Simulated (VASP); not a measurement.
Runs of VASP 6.6.1 on Cu2O. The structure is that of space group Fm-3m (No. 225), or close to it. The cells are those of the table. 

| level | cell | cutoff (eV) | gap on the mesh (eV) | pressure (GPa) |
| --- | --- | --- | --- | --- |
| r2SCAN | a = 3.619 Å, angles 60.0°, 3 atoms | 660 | none | (a) |
| r2SCAN | a = 3.601 Å, angles 60.0°, 3 atoms | 660 | none | 0.4 |
| PBE | a = 3.601 Å, angles 60.0°, 3 atoms | 600 | none | 6.2 |
| PBE | a = 3.619 Å, angles 60.0°, 3 atoms | 600 | none | 4.1 |

Alike in all rows: task single point; potentials or basis VASP PAW PBE potentials, release 64 (O, Cu); no spin polarisation; k mesh 8 × 8 × 8; smearing fermi-dirac 0.02 eV.

**Question.** Fill in the values left out.

**Answer.** (a) -1.7.

Caveats: the structure was generated, so it needn't be the stable form of Cu2O; semilocal functionals underestimate gaps, and a narrow one can read as zero; the PAW data sets were made with another functional, which shifts forces and pressure a little (at least some runs); the cell stands under pressure (at least some runs).

A gap of «none» marks levels without a gap at the run's occupations.

Wall times with 3 atoms in the input: PBE single point (2 runs), 63 s each; r2SCAN single point (2 runs), 3.3 to 3.9 min each. They ran on one MPI rank of Intel Xeon 8259CL. Launch command: `mpirun -np 1 vasp_std > vasp.out`. The times give a sense of scale, and aren't a controlled comparison. The hosts were shared, so the times are rough.
